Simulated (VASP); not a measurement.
# AgSn2SeI3 (R3m) in VASP: relaxation of cell and atoms with PBE

Aim: the relaxation of cell and atoms of AgSn2SeI3 with PBE.

Program: VASP 6.6.1. These are calculated values, not measurements. Logs are shortened: lines on timing, memory, paths and dates and some standing lists are left out, and cuts for length are marked.

## Step 1: The cell of the first run

The structure is trigonal, space group R3m (No. 160). The conventional cell has a = 7.891 Å, b = 7.891 Å, c = 14.087 Å, α = 90.00°, β = 90.00°, γ = 120.00°. Ag (site symmetry 3m) has 3 I at 2.47 Å and 1 Sn at 3.35 Å within 3.4 Å. Within 3.7 Å of Sn (site symmetry 3m) lie 3 I at 2.77 Å and 1 Ag at 3.35 Å and 1 Sn at 3.65 Å. Sn (site symmetry 3m) has 1 Se at 2.46 Å within 3.3 Å. Within 3.3 Å of Se (site symmetry 3m) lie 1 Sn at 2.46 Å and 3 I at 2.89 Å. I (site symmetry m) has 1 Ag at 2.47 Å and 1 Sn at 2.77 Å and 1 Se at 2.89 Å within 3.3 Å.

The cell was generated, and may not be a known phase.

## Step 2: Relaxation of cell and atoms, PBE

Input file INCAR:

```
  PREC = Accurate
  ENCUT = 500
  EDIFF = 1E-7
  ISMEAR = 0
  SIGMA = 0.15
  LREAL = F
  LASPH = T
  NELM = 300
  ALGO = All
  ISIF = 3
  LWAVE = F
  LCHARG = F
  GGA = PE
  IBRION = 2
  NSW = 36
  EDIFFG = -0.08
  GGA_COMPAT = F
  NELMIN = 4
  ISEARCH = 1
  KPAR = 2
```

Input file KPOINTS:

```
regular mesh
0
Gamma
  2 2 2
```

Input file POSCAR:

```
AgSn2SeI3
1.0
    3.9455676900      2.2779745700      4.6957351500
   -3.9455676900      2.2779745700      4.6957351500
    0.0000000000     -4.5559491400      4.6957351500
Ag Sn Se I
1 2 1 3
Direct
    0.9249315400      0.9249315400      0.9249315400
    0.1623834500      0.1623834500      0.1623834500
    0.4212522000      0.4212522000      0.4212522000
    0.5961152400      0.5961152400      0.5961152400
    0.8796996300      0.3211827800      0.8796996300
    0.8796996300      0.8796996300      0.3211827800
    0.3211827800      0.8796996300      0.8796996300
```

Potentials or basis: VASP PAW PBE potentials, release 64 (Ag, Sn_d, Se, I).

Launch:

```
$ cat potpaw_PBE.64/Ag/POTCAR potpaw_PBE.64/Sn_d/POTCAR potpaw_PBE.64/Se/POTCAR potpaw_PBE.64/I/POTCAR > POTCAR
$ mpirun -np 4 vasp_std > vasp.out
```

OUTCAR:

```text
PREC = Accurate
   ENCUT = 500
   EDIFF = 1E-7
   ISMEAR = 0
   LREAL = F
   LASPH = T
   NELM = 300
   ISIF = 3
   GGA = PE
   IBRION = 2
   NSW = 36
   EDIFFG = -0.08
   NELMIN = 4

 ion  position               nearest neighbor table
   1  0.925  0.925  0.925-   5 2.47   7 2.47   6 2.47   2 3.35
   2  0.162  0.162  0.162-   5 2.77   7 2.77   6 2.77   1 3.35   3 3.65
   3  0.421  0.421  0.421-   4 2.46   2 3.65
   4  0.596  0.596  0.596-   3 2.46   5 2.89   7 2.89   6 2.89
   5  0.880  0.321  0.880-   1 2.47   2 2.77   4 2.89   7 3.48   6 3.48
   6  0.880  0.880  0.321-   1 2.47   2 2.77   4 2.89   5 3.48   7 3.48
   7  0.321  0.880  0.880-   1 2.47   2 2.77   4 2.89   5 3.48   6 3.48

  LATTYP: Found a trigonal (rhomboedric) cell.
 ALAT       =     6.5426753807
 COS(alpha) =     0.2726587030

  Lattice vectors:

 A1 = (   3.9455676900,   2.2779745700,   4.6957351500)
 A2 = (  -3.9455676900,   2.2779745700,   4.6957351500)
 A3 = (   0.0000000000,  -4.5559491400,   4.6957351500)

Analysis of symmetry for initial positions (statically):
=====================================================================
 Subroutine PRICEL returns:
 Original cell was already a primitive cell.

 Routine SETGRP: Setting up the symmetry group for a
 trigonal (rhombohedral) supercell.

 Subroutine GETGRP returns: Found  6 space group operations
 (whereof  6 operations were pure point group operations)
 out of a pool of 12 trial point group operations.

The static configuration has the point symmetry C_3v.

Analysis of symmetry for dynamics (positions and initial velocities):
=====================================================================
 Subroutine PRICEL returns:
 Original cell was already a primitive cell.

 Routine SETGRP: Setting up the symmetry group for a
 trigonal (rhombohedral) supercell.

 Subroutine GETGRP returns: Found  6 space group operations
 (whereof  6 operations were pure point group operations)
 out of a pool of 12 trial point group operations.

The dynamic configuration has the point symmetry C_3v.

 Subroutine INISYM returns: Found  6 space group operations
 (whereof  6 operations are pure point group operations),
 and found     1 'primitive' translations

----------------------------------------------------------------------------------------

                                     Primitive cell

  volume of cell :     253.2289

  direct lattice vectors                    reciprocal lattice vectors
     3.945567690  2.277974570  4.695735150     0.126724476  0.073164411  0.070986400
    -3.945567690  2.277974570  4.695735150    -0.126724476  0.073164411  0.070986400
     0.000000000 -4.555949140  4.695735150     0.000000000 -0.146328821  0.070986400

  length of vectors
     6.542675381  6.542675381  6.542675383     0.162638227  0.162638227  0.162638227

  position of ions in fractional coordinates (direct lattice)
     0.924931540  0.924931540  0.924931540
     0.162383450  0.162383450  0.162383450
     0.421252200  0.421252200  0.421252200
     0.596115240  0.596115240  0.596115240
     0.879699630  0.321182780  0.879699630
     0.879699630  0.879699630  0.321182780
     0.321182780  0.879699630  0.879699630

  ion indices of the primitive-cell ions
   primitive index   ion index
                 1           1
                 2           2
                 3           3
                 4           4
                 5           5
                 6           6
                 7           7

----------------------------------------------------------------------------------------

 KPOINTS: regular mesh

Automatic generation of k-mesh.
 Grid dimensions read from file:
 generate k-points for:    2    2    2

 Generating k-lattice:

  Cartesian coordinates                     Fractional coordinates (reciprocal lattice)
     0.063362238  0.036582205  0.035493200     0.500000000 -0.000000000  0.000000000
    -0.063362238  0.036582205  0.035493200    -0.000000000  0.500000000  0.000000000
     0.000000000 -0.073164411  0.035493200     0.000000000  0.000000000  0.500000000

  Length of vectors
     0.081319114  0.081319114  0.081319113

  Shift w.r.t. Gamma in fractional coordinates (k-lattice)
     0.000000000  0.000000000  0.000000000

 Subroutine IBZKPT returns following result:
 ===========================================

 Found      4 irreducible k-points:

 Following reciprocal coordinates:
            Coordinates               Weight
  0.000000  0.000000  0.000000      1.000000
  0.500000 -0.000000  0.000000      3.000000
  0.500000  0.500000  0.000000      3.000000
  0.500000  0.500000  0.500000      1.000000
   k-points           NKPTS =      4   k-points in BZ     NKDIM =      4   number of bands    NBANDS=     40
   number of dos      NEDOS =    301   number of ions     NIONS =      7
   total plane-waves  NPLWV = 110592
   dimension x,y,z NGX =    48 NGY =   48 NGZ =   48
   dimension x,y,z NGXF=    96 NGYF=   96 NGZF=   96
   ions per type =               1   2   1   3
   NGX,Y,Z   is equivalent  to a cutoff of  12.20, 12.20, 12.20 a.u.
   NGXF,Y,Z  is equivalent  to a cutoff of  24.39, 24.39, 24.39 a.u.
 SYSTEM =  unknown system
   PREC   = accura    normal or accurate (medium, high low for compatibility)
   ISTART =      0    job   : 0-new  1-cont  2-samecut
   ICHARG =      2    charge: 1-file 2-atom 10-const
   ISPIN  =      1    spin polarized calculation?
   LNONCOLLINEAR =      F non collinear calculations
   LSORBIT =      F    spin-orbit coupling
   LASPH  =      T    aspherical Exc in radial PAW
   ENCUT  =  500.0 eV  36.75 Ry    6.06 a.u.  11.93 11.93 11.93*2*pi/ulx,y,z
   NELM   =    300;   NELMIN=  4; NELMDL= -5     # of ELM steps
   EDIFF  = 0.1E-06   stopping-criterion for ELM
   LREAL  =      F    real-space projection
   EDIFFG = -.8E-01   stopping-criterion for IOM
   NSW    =     36    number of steps for IOM
   IBRION =      2    ionic relax: 0-MD 1-quasi-New 2-CG
   NFREE  =      1    steps in history (QN), initial steepest desc. (CG)
   ISIF   =      3    stress and relaxation
   ISYM   =      2    0-nonsym 1-usesym 2-fastsym
   POTIM  = 0.5000    time-step for ionic-motion
   TEBEG  =    0.0;   TEEND  =   0.0 temperature during run
   PSTRESS=    0.0 pullay stress
   NELECT =      66.0000    total number of electrons
   NUPDOWN=      -1.0000    fix difference up-down
   EMIN   =  10.00;   EMAX   =-10.00  energy-range for DOS
   EFERMI =   0.00;   METHOD = LEGACY
   ISMEAR =     0;   SIGMA  =   0.15  broadening in eV -4-tet -1-fermi 0-gaus
   EFERMI_NEDOS =   21; number of points for ismear=-14 and -15
   IALGO  =     58    algorithm
   IMIX   =      4    mixing-type and parameters
     AMIX     =   0.40;   BMIX     =  1.00
     AMIX_MAG =   1.60;   BMIX_MAG =  1.00
  volume/ion in A,a.u.               =      36.18       244.12
  Fermi-wavevector in a.u.,A,eV,Ry     =   1.045727  1.976138 14.878588  1.093545
  Thomas-Fermi vector in A             =   2.180535
   LORBIT       =      0    0 simple, 1 ext, 2 COOP (PROOUT), +10 PAW based schemes
   GGA     = PE    functional components
   LHFCALC =     F    Hartree Fock is set to
   AEXX    =    0.0000 exact exchange contribution
   IVDW    =     0    specifies the selected vdW correction
   LEPSILON=     F    determine dielectric tensor
   LRPA    =     F    only Hartree local field effects (RPA)
 conjugate gradient relaxation of ions
 non-spin polarized calculation
 Gauss-broadening in eV      SIGMA  =   0.15
  energy-cutoff  :      500.00
  volume of cell :      253.23
 maximum number of plane-waves:      6456
 NGX is ok and might be reduce to    48

--------------------------------------- Ionic step        1  -------------------------------------------

 number of electron      66.0000003 magnetization

 Free energy of the ion-electron system (eV)
  ---------------------------------------------------
  ext. energy  EPLUGINS =         0.00000000
  ---------------------------------------------------
  free energy    TOTEN  =       -15.40818555 eV

  energy without entropy =      -15.40817286  energy(sigma->0) =      -15.40817920

------------------------ aborting loop because EDIFF is reached ----------------------------------------

  FORCE on cell =-STRESS in cart. coord.  units (eV):
  Direction    XX          YY          ZZ          XY          YZ          ZX
  --------------------------------------------------------------------------------------
  -------------------------------------------------------------------------------------
  Total       18.0227950     18.0227950     13.5692078      0.0000000      0.0000000      0.0000000
  in kB      114.0301016    114.0301018     85.8522856      0.0000000      0.0000000      0.0000000
  external PRESSURE =     104.6374963 kB  Pullay stress =       0.0000000 kB
[... 104 lines left out ...]
  FREE ENERGIE OF THE ION-ELECTRON SYSTEM (eV)
  ---------------------------------------------------
  free  energy   TOTEN  =       -18.0643613160 eV

  energy  without entropy=      -18.0643584687  energy(sigma->0) =      -18.06435989

[... ionic steps 4 to 30 ...]

--------------------------------------- Ionic step       31  -------------------------------------------

 number of electron      65.9999972 magnetization

------------------------ aborting loop because EDIFF is reached ----------------------------------------

  FORCE on cell =-STRESS in cart. coord.  units (eV):
  Direction    XX          YY          ZZ          XY          YZ          ZX
  --------------------------------------------------------------------------------------
  -------------------------------------------------------------------------------------
  Total       -0.1730192     -0.1730192      0.5876827      0.0000000      0.0000000      0.0000000
  in kB       -0.7384015     -0.7384015      2.5080789      0.0000000      0.0000000      0.0000000
  external PRESSURE =       0.3437586 kB  Pullay stress =       0.0000000 kB
[... 67 lines left out ...]
  energy  without entropy=      -18.9743323679  energy(sigma->0) =      -18.97433237

--------------------------------------- Ionic step       33  -------------------------------------------

 number of electron      65.9999963 magnetization

 Free energy of the ion-electron system (eV)
  ---------------------------------------------------
  ext. energy  EPLUGINS =         0.00000000
  ---------------------------------------------------
  free energy    TOTEN  =       -18.97437694 eV

  energy without entropy =      -18.97437694  energy(sigma->0) =      -18.97437694

 E-fermi :   0.8163     XC(G=0):  -6.6339

 val. band max:        0.1332357687   @ k =   0.5000   0.5000   0.5000
 cond. band min:       2.1139586138   @ k =   0.0000   0.0000   0.0000
 fundamental gap:      1.9807228451
 Fermi energy:         0.8162897163

 k-point     1 :       0.0000    0.0000    0.0000
  band No.  band energies     occupation
      1     -20.9792      2.00000
      2     -20.9792      2.00000
      3     -20.9605      2.00000
      4     -20.9605      2.00000
      5     -20.9535      2.00000
      6     -20.3969      2.00000
[... 32 lines left out ...]
     39       3.4717      0.00000
     40       5.3829      0.00000

 k-point     2 :       0.5000   -0.0000    0.0000
  band No.  band energies     occupation
      1     -20.9792      2.00000
      2     -20.9792      2.00000
      3     -20.9605      2.00000
      4     -20.9605      2.00000
      5     -20.9535      2.00000
      6     -20.3969      2.00000
[... 32 lines left out ...]
     39       3.3218      0.00000
     40       5.3619      0.00000

 k-point     3 :       0.5000    0.5000    0.0000
  band No.  band energies     occupation
      1     -20.9792      2.00000
      2     -20.9792      2.00000
      3     -20.9605      2.00000
      4     -20.9605      2.00000
      5     -20.9535      2.00000
      6     -20.3969      2.00000
[... 32 lines left out ...]
     39       3.3750      0.00000
     40       4.9329      0.00000

 k-point     4 :       0.5000    0.5000    0.5000
  band No.  band energies     occupation
      1     -20.9792      2.00000
      2     -20.9792      2.00000
      3     -20.9605      2.00000
      4     -20.9605      2.00000
      5     -20.9535      2.00000
      6     -20.3969      2.00000
[... 66 lines left out ...]
  FREE ENERGIE OF THE ION-ELECTRON SYSTEM (eV)
  ---------------------------------------------------
  free  energy   TOTEN  =       -18.9743769404 eV

  energy  without entropy=      -18.9743769404  energy(sigma->0) =      -18.97437694

 reached required accuracy - stopping structural energy minimisation
```

Wall time 13 min (4 MPI ranks of AMD EPYC 7R43 (Zen 3), shared host); peak memory 0.24 GiB.

Results:

```yaml
Free_energy: -18.9744 eV
Relaxed_volume: 53.69 Å³/atom
Relaxed_cell: a = 7.688 Å, b = 7.688 Å, c = 7.688 Å, α = 67.99°, β = 67.99°, γ = 67.99°
Space_group_after_relaxing_to_0.1_Å: R3m (No. 160)
Energy_gained_by_relaxing: 509.5 meV/atom
Ionic_steps: 33
Pressure_after_relaxing: -0.1 GPa
Largest_force_after_relaxing: 0.080 eV/Å
Band_gap_on_the_k_mesh: 1.98 eV (least direct gap 2.05 eV)
```

Forces on the atoms (eV/Å):
```
Ag   0.000  0.000 -0.074
Sn   0.000  0.000  0.017
Sn   0.000  0.000  0.006
Se   0.000  0.000 -0.080
I    0.004 -0.002  0.044
I    0.000  0.004  0.044
I   -0.004 -0.002  0.044
```

The path:
```
step  energy change (eV)  largest force (eV/Å)  pressure (GPa)  volume (Å³)
   1              0.0000                4.7351           10.46       253.23
   2             -2.3851                2.4067           -2.03       349.97
   3             -2.6562                2.4193           -0.21       315.56
   4             -2.9856                1.6449            0.96       319.03
   5             -2.9889                1.2980            0.82       318.75
   6             -3.1610                0.7096            0.37       330.08
   7             -3.2712                0.5467           -0.11       350.45
   8             -3.2881                0.5587            0.30       352.78
   9             -3.2886                0.4459            0.23       352.45
  10             -3.3104                0.4424            0.17       356.45
  11             -3.3619                0.4129            0.00       368.64
  12             -3.4106                0.2750           -0.18       393.82
  13             -3.4127                0.2365           -0.20       399.12
  14             -3.4173                0.4293            0.28       396.87
  15             -3.4207                0.2224            0.09       397.74
  16             -3.4310                0.2142            0.08       398.26
  17             -3.4328                0.2669            0.08       398.59
  18             -3.4467                0.1962            0.01       400.78
  19             -3.4616                0.1605           -0.13       406.22
  20             -3.4726                0.1616           -0.06       403.44
  21             -3.4899                0.2747            0.18       395.80
  22             -3.4914                0.4326            0.31       392.14
  23             -3.4943                0.4366            0.28       391.81
  24             -3.5020                0.4525            0.23       390.79
  25             -3.5125                0.4892            0.12       388.65
  26             -3.5158                0.6014           -0.05       383.98
  27             -3.5274                0.5237           -0.09       382.07
  28             -3.5408                0.4064           -0.13       377.26
  29             -3.5480                0.3799           -0.05       376.56
  30             -3.5538                0.3272            0.11       375.22
  31             -3.5607                0.2227            0.03       375.42
  32             -3.5661                0.0963           -0.12       375.84
  33             -3.5662                0.0799           -0.11       375.81
```

Final structure:
```
Ag Sn Se I
1.0
     4.29856    2.48178    5.87126
    -4.29856    2.48178    5.87126
     0.00000   -4.96355    5.87126
Ag Sn Se I
1 2 1 3
Direct
  0.96878 0.96878 0.96878
  0.13990 0.13990 0.13990
  0.40264 0.40264 0.40264
  0.53810 0.53810 0.53810
  0.87898 0.37787 0.87898
  0.87898 0.87898 0.37787
  0.37787 0.87898 0.87898
```

Caveat: the k points lie up to 0.46 Å⁻¹ apart in the final cell; the volume moved by over 15 % at a fixed basis, so the end points are rough; spin-orbit coupling is left out, which moves the levels of the heavy elements; the relaxation stopped at a loose force limit of 0.08 eV/Å, so its end isn't a converged minimum. A k mesh can miss the band edges.
